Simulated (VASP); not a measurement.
Write the native input for VASP 6.6.1 that does the following.

```
Task                   : single point
Functional             : PBE
Potentials or basis    : VASP PAW PBE potentials, release 64 (Be, S)
Cutoff                 : 520 eV
k mesh                 : 4 × 2 × 6
Occupations            : gaussian, width 0.1 eV
Spin                   : no spin polarisation
Dipole correction      : no
Further INCAR settings : LREAL = Auto; ALGO = Normal; EDIFF = 1e-07; NBANDS = 46
```

The structure of BeS lies in POSCAR:

```
BeS
1.0
    5.3222847800      0.0000000000      0.0000000000
    0.0000000000     10.9688796800      0.0000000000
    0.0000000000      0.0000000000      3.1447361100
Be S
8 8
Direct
    0.8148029400      0.6665878300      0.0000000000
    0.3148029400      0.8334121700      0.0000000000
    0.8155520400      0.9108229500      0.5000000000
    0.3155520400      0.5891770500      0.5000000000
    0.1851970600      0.3334121700      0.0000000000
    0.6851970600      0.1665878300      0.0000000000
    0.1844479600      0.0891770500      0.5000000000
    0.6844479600      0.4108229500      0.5000000000
    0.6851970600      0.8334121700      0.0000000000
    0.1851970600      0.6665878300      0.0000000000
    0.6844479600      0.5891770500      0.5000000000
    0.1844479600      0.9108229500      0.5000000000
    0.3148029400      0.1665878300      0.0000000000
    0.8148029400      0.3334121700      0.0000000000
    0.3155520400      0.4108229500      0.5000000000
    0.8155520400      0.0891770500      0.5000000000
```

The cell was generated, and may not be a known phase.

The input as run:

INCAR

```
PREC = Accurate
ENCUT = 520
EDIFF = 1E-7
ISMEAR = 0
SIGMA = 0.1
LREAL = Auto
LASPH = T
NELM = 100
ALGO = Normal
ISIF = 2
LWAVE = F
LCHARG = T
GGA = PE
LELF = T
LVHAR = T
NBANDS = 46
```

KPOINTS

```
Automatic mesh
0
Gamma
  4 2 6
```

Potentials or basis: VASP PAW PBE potentials, release 64 (Be, S).

Command:

```sh
$ cat potpaw_PBE.64/Be/POTCAR potpaw_PBE.64/S/POTCAR > POTCAR
$ mpirun -np 1 vasp_std > vasp.out
```

Results of the run:

- Pressure: 38.2 GPa
- Largest force: 1.001 eV/Å
- Band gap on the k mesh: 2.72 eV (least direct gap 3.70 eV)

Caveat: the stress differs along the axes, from 36 to 41 GPa; forces of over 1 eV/Å act on the atoms, so gaps and moduli don't describe the material at rest.

Run time: 4.9 min on 1 thread of AMD EPYC 9R14 (Zen 4), with other jobs on the host, peak memory 0.29 GiB.
